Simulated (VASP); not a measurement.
# Al in VASP: relaxation of the atoms with PBE

Aim: the relaxation of the atoms of Al with PBE.

Program: VASP 6.6.1. These are calculated values, not measurements. Logs are shortened: lines on timing, memory, paths and dates and some standing lists are left out, and cuts for length are marked.

## 1. The cell of the first run

The cell holds a slab with vacuum, 17 atoms: a = 5.714 Å, b = 8.080 Å, c = 19.743 Å, α = 90.00°, β = 90.00°, γ = 90.00°.

## 2. Relaxation of the atoms, PBE

INCAR

```
SYSTEM = Al
ALGO     = Normal         ! electronic algorithm
DIPOL    = 0.5 0.5 0.322
EDIFF    = 1E-7           ! SCF threshold, eV
EDIFFG   = -0.025         ! ionic threshold
ENCUT    = 520            ! plane-wave cutoff, eV
GGA      = PE             ! functional
IBRION   = 2              ! ionic algorithm
IDIPOL   = 3            
ISIF     = 2              ! what is computed and relaxed
ISMEAR   = 0              ! smearing method
KPAR     = 4            
LASPH    = .True.         ! aspherical terms in the spheres
LCHARG   = .False.        ! write CHGCAR
LDIPOL   = .True.       
LREAL    = Auto         
LWAVE    = .False.        ! write WAVECAR
NELM     = 100            ! most SCF steps
NSW      = 36             ! ionic steps
PREC     = Accurate       ! precision mode
SIGMA    = 0.1            ! smearing width, eV
```

KPOINTS

```
k-points
0
Gamma
  5 4 1
  0 0 0
```

POSCAR

```
Al
1.0
    5.7135165838      0.0000000000      0.0000000000
    0.0000000000      8.0801326416      0.0000000000
    0.0000000000      0.0000000000     19.7432786844
Al
17
Selective dynamics
Direct
    0.2500000000      0.2500000000      0.2026005946  F F F
    0.2500000000      0.7500000000      0.2026005946  F F F
    0.7500000000      0.2500000000      0.2026005946  F F F
    0.7500000000      0.7500000000      0.2026005946  F F F
    0.0000000000      0.0000000000      0.2749482107  F F F
    0.0000000000      0.5000000000      0.2749482107  F F F
    0.5000000000      0.0000000000      0.2749482107  F F F
    0.5000000000      0.5000000000      0.2749482107  F F F
    0.2500000000      0.2500000000      0.3495466410  F F F
    0.2500000000      0.7500000000      0.3495466410  F F F
    0.7500000000      0.2500000000      0.3495466410  F F F
    0.7500000000      0.7500000000      0.3495466410  F F F
    0.0000000000      0.0000000000      0.4175232906  F F F
    0.0000000000      0.5000000000      0.4175232906  F F F
    0.5000000000      0.0000000000      0.4175232906  F F F
    0.5000000000      0.5000000000      0.4175232906  F F F
    0.0833333333      0.2500000000      0.4956429884  F F T
```

Potentials or basis: VASP PAW PBE potentials, release 64 (Al).

On the command line:

```console
$ cat potpaw_PBE.64/Al/POTCAR > POTCAR
$ mpirun -np 4 vasp_std > vasp.out
```

OUTCAR:

```text
SYSTEM = Al
   EDIFF = 1E-7
   EDIFFG = -0.025
   ENCUT = 520
   GGA = PE
   IBRION = 2
   ISIF = 2
   ISMEAR = 0
   LASPH = .True.
   LREAL = Auto
   NELM = 100
   NSW = 36
   PREC = Accurate

 ion  position               nearest neighbor table
   1  0.250  0.250  0.203-   3 2.86   3 2.86   6 2.86   7 2.86   8 2.86   5 2.86   9 2.90
   2  0.250  0.750  0.203-   4 2.86   4 2.86   6 2.86   7 2.86   8 2.86   5 2.86  10 2.90
   3  0.750  0.250  0.203-   1 2.86   1 2.86   6 2.86   7 2.86   8 2.86   5 2.86  11 2.90
   4  0.750  0.750  0.203-   2 2.86   2 2.86   6 2.86   7 2.86   8 2.86   5 2.86  12 2.90
   5  0.000  0.000  0.275-  13 2.81   7 2.86   7 2.86   4 2.86   1 2.86   2 2.86   3 2.86  11 2.88
                            12 2.88   9 2.88  10 2.88
   6  0.000  0.500  0.275-  14 2.81   8 2.86   8 2.86   4 2.86   1 2.86   2 2.86   3 2.86  11 2.88
                            12 2.88   9 2.88  10 2.88
   7  0.500  0.000  0.275-  15 2.81   5 2.86   5 2.86   4 2.86   1 2.86   2 2.86   3 2.86  11 2.88
                            12 2.88   9 2.88  10 2.88
   8  0.500  0.500  0.275-  16 2.81   6 2.86   6 2.86   4 2.86   1 2.86   2 2.86   3 2.86  11 2.88
                            12 2.88   9 2.88  10 2.88
   9  0.250  0.250  0.350-  13 2.81  14 2.81  15 2.81  16 2.81  11 2.86  11 2.86   7 2.88   8 2.88
                             5 2.88   6 2.88   1 2.90  17 3.04
  10  0.250  0.750  0.350-  13 2.81  14 2.81  15 2.81  16 2.81  12 2.86  12 2.86   7 2.88   8 2.88
                             5 2.88   6 2.88   2 2.90
  11  0.750  0.250  0.350-  13 2.81  14 2.81  15 2.81  16 2.81   9 2.86   9 2.86   7 2.88   8 2.88
                             5 2.88   6 2.88   3 2.90
  12  0.750  0.750  0.350-  13 2.81  14 2.81  15 2.81  16 2.81  10 2.86  10 2.86   7 2.88   8 2.88
                             5 2.88   6 2.88   4 2.90
  13  0.000  0.000  0.418-  17 2.59  10 2.81  11 2.81  12 2.81   9 2.81   5 2.81  15 2.86  15 2.86

  14  0.000  0.500  0.418-  17 2.59  10 2.81  11 2.81  12 2.81   9 2.81   6 2.81  16 2.86  16 2.86

  15  0.500  0.000  0.418-   9 2.81  10 2.81  11 2.81  12 2.81   7 2.81  13 2.86  13 2.86
  16  0.500  0.500  0.418-   9 2.81  10 2.81  11 2.81  12 2.81   8 2.81  14 2.86  14 2.86
  17  0.083  0.250  0.496-  13 2.59  14 2.59   9 3.04

  LATTYP: Found a simple orthorhombic cell.
 ALAT       =     5.7135165838
 B/A-ratio  =     1.4142135624
 C/A-ratio  =     3.4555388778

  Lattice vectors:

 A1 = (   5.7135165838,   0.0000000000,   0.0000000000)
 A2 = (   0.0000000000,   8.0801326416,   0.0000000000)
 A3 = (   0.0000000000,   0.0000000000,  19.7432786844)

Analysis of symmetry for initial positions (statically):
=====================================================================
 Subroutine PRICEL returns:
 Original cell was already a primitive cell.

 Routine SETGRP: Setting up the symmetry group for a
 simple orthorhombic supercell.
[... 170 lines left out ...]
     AMIX_MAG =   1.60;   BMIX_MAG =  1.00
  volume/ion in A,a.u.               =      53.62       361.82
  Fermi-wavevector in a.u.,A,eV,Ry     =   0.626159  1.183269  5.334502  0.392075
  Thomas-Fermi vector in A             =   1.687315
   LORBIT       =      0    0 simple, 1 ext, 2 COOP (PROOUT), +10 PAW based schemes
   GGA     = PE    functional components
   LHFCALC =     F    Hartree Fock is set to
   AEXX    =    0.0000 exact exchange contribution
   IVDW    =     0    specifies the selected vdW correction
   LEPSILON=     F    determine dielectric tensor
   LRPA    =     F    only Hartree local field effects (RPA)
 conjugate gradient relaxation of ions
 non-spin polarized calculation
 Gauss-broadening in eV      SIGMA  =   0.10
  energy-cutoff  :      520.00
  volume of cell :      911.47
 maximum number of plane-waves:     24626
   NGX = 21   NGY = 31   NGZ = 73

 dipolmoment           0.000000      0.000000     -0.000206 electrons x Angstroem

--------------------------------------- Ionic step        1  -------------------------------------------

 number of electron      50.9999999 magnetization

 Free energy of the ion-electron system (eV)
  ---------------------------------------------------
  ext. energy  EPLUGINS =         0.00000000
  ---------------------------------------------------
  free energy    TOTEN  =       -57.65198162 eV

  energy without entropy =      -57.59880509  energy(sigma->0) =      -57.62539335

------------------------ aborting loop because EDIFF is reached ----------------------------------------

  FORCE on cell =-STRESS in cart. coord.  units (eV):
  Direction    XX          YY          ZZ          XY          YZ          ZX
  --------------------------------------------------------------------------------------
  -------------------------------------------------------------------------------------
  Total       -9.8088464     -2.2157554     -1.2033048      0.0000000      0.0000000      0.5514758
  in kB      -17.2419848     -3.8948536     -2.1151685      0.0000000      0.0000000      0.9693838
  external PRESSURE =      -7.7506690 kB  Pullay stress =       0.0000000 kB
[... 89 lines left out ...]
--------------------------------------- Ionic step        3  -------------------------------------------

 number of electron      50.9999999 magnetization

 dipolmoment           0.000000      0.000000      0.002217 electrons x Angstroem

 Free energy of the ion-electron system (eV)
  ---------------------------------------------------
  ext. energy  EPLUGINS =         0.00000000
  ---------------------------------------------------
  free energy    TOTEN  =       -57.65241514 eV

  energy without entropy =      -57.59941205  energy(sigma->0) =      -57.62591360

 E-fermi :  -0.3497     XC(G=0):  -4.2480

 val. band max:       -0.3836171838   @ k =   0.2000   0.2500   0.0000
 cond. band min:      -0.3470120551   @ k =   0.0000   0.2500   0.0000
 fundamental gap:      0.0366051287
 Fermi energy:        -0.3497177068

 k-point     1 :       0.0000    0.0000    0.0000
  band No.  band energies     occupation
      1     -10.5650      2.00000
      2      -8.4238      2.00000
      3      -8.3668      2.00000
      4      -8.1995      2.00000
      5      -6.4001      2.00000
      6      -6.0968      2.00000
[... 322 lines left out ...]
     33       1.4952      0.00000
     34       1.5115      0.00000

------------------------ aborting loop because EDIFF is reached ----------------------------------------

 vacuum level on the upper side and lower side of the slab       (xc-potential included)        -0.122        -0.120

  FORCE on cell =-STRESS in cart. coord.  units (eV):
  Direction    XX          YY          ZZ          XY          YZ          ZX
  --------------------------------------------------------------------------------------
  -------------------------------------------------------------------------------------
  Total       -9.8134480     -2.2973087     -1.2668794      0.0000000      0.0000000      0.5466279
  in kB      -17.2500735     -4.0382080     -2.2269199      0.0000000      0.0000000      0.9608622
  external PRESSURE =      -7.8384005 kB  Pullay stress =       0.0000000 kB
[... 32 lines left out ...]
  FREE ENERGIE OF THE ION-ELECTRON SYSTEM (eV)
  ---------------------------------------------------
  free  energy   TOTEN  =       -57.6524151392 eV

  energy  without entropy=      -57.5994120549  energy(sigma->0) =      -57.62591360

 reached required accuracy - stopping structural energy minimisation

 vacuum level on the upper side and lower side of the slab         3.675         3.677
```

OSZICAR:

```text
N       E                     dE             d eps       ncg     rms          rms(c)
DAV:   1     0.196777287744E+03    0.19678E+03   -0.14963E+04   612   0.104E+03
DAV:   2    -0.472602155976E+02   -0.24404E+03   -0.23734E+03   824   0.171E+02
DAV:   3    -0.604580010879E+02   -0.13198E+02   -0.12806E+02   792   0.406E+01
[... 35 lines left out ...]
DAV:   3    -0.576524165370E+02    0.16045E-04   -0.11963E-04   708   0.419E-02    0.786E-03
DAV:   4    -0.576524153637E+02    0.11733E-05   -0.15657E-05   894   0.179E-02    0.787E-03
DAV:   5    -0.576524155151E+02   -0.15143E-06   -0.25973E-06   910   0.636E-03    0.476E-03
DAV:   6    -0.576524151937E+02    0.32141E-06   -0.11388E-06   588   0.375E-03    0.113E-03
DAV:   7    -0.576524151392E+02    0.54527E-07   -0.24016E-07   550   0.201E-03
   3 F= -.57652415E+02 E0= -.57625914E+02  d E =-.433517E-03
```

Wall time 5.1 min (4 MPI ranks of Intel Xeon Platinum 8259CL at 2.50GHz (Skylake/Cascade Lake), shared host); peak memory 0.94 GiB.

What came out:

| Property | Result |
| --- | --- |
| Free energy | -57.6524 eV |
| Energy gained by relaxing | 0.0 meV/atom |
| Ionic steps | 3 |
| Band gap on the k mesh | zero (an odd number of electrons rules out a gap without spin polarisation) |

Step by step:
| step | energy change (eV) | largest force on free atoms (eV/Å) | pressure (GPa) |
| --- | --- | --- | --- |
| 1 | 0.0000 | 0.0564 | -0.78 |
| 2 | -0.0001 | 0.0477 | -0.78 |
| 3 | -0.0004 | 0.0236 | -0.78 |

Final structure:
```cif
data_structure
_symmetry_space_group_name_H-M 'P 1'
_symmetry_Int_Tables_number 1
_cell_length_a 5.7135
_cell_length_b 8.0801
_cell_length_c 19.7433
_cell_angle_alpha 90.000
_cell_angle_beta 90.000
_cell_angle_gamma 90.000
_cell_volume 911.47
loop_
_atom_site_label
_atom_site_type_symbol
_atom_site_fract_x
_atom_site_fract_y
_atom_site_fract_z
_atom_site_occupancy
Al1 Al 0.25000 0.25000 0.20260 1
Al2 Al 0.25000 0.75000 0.20260 1
Al3 Al 0.75000 0.25000 0.20260 1
Al4 Al 0.75000 0.75000 0.20260 1
Al5 Al 0.00000 0.00000 0.27495 1
Al6 Al 0.00000 0.50000 0.27495 1
Al7 Al 0.50000 0.00000 0.27495 1
Al8 Al 0.50000 0.50000 0.27495 1
Al9 Al 0.25000 0.25000 0.34955 1
Al10 Al 0.25000 0.75000 0.34955 1
Al11 Al 0.75000 0.25000 0.34955 1
Al12 Al 0.75000 0.75000 0.34955 1
Al13 Al 0.00000 0.00000 0.41752 1
Al14 Al 0.00000 0.50000 0.41752 1
Al15 Al 0.50000 0.00000 0.41752 1
Al16 Al 0.50000 0.50000 0.41752 1
Al17 Al 0.08333 0.25000 0.49619 1
```

The gap in the log of VASP goes by the Fermi energy; the results here count the filled bands.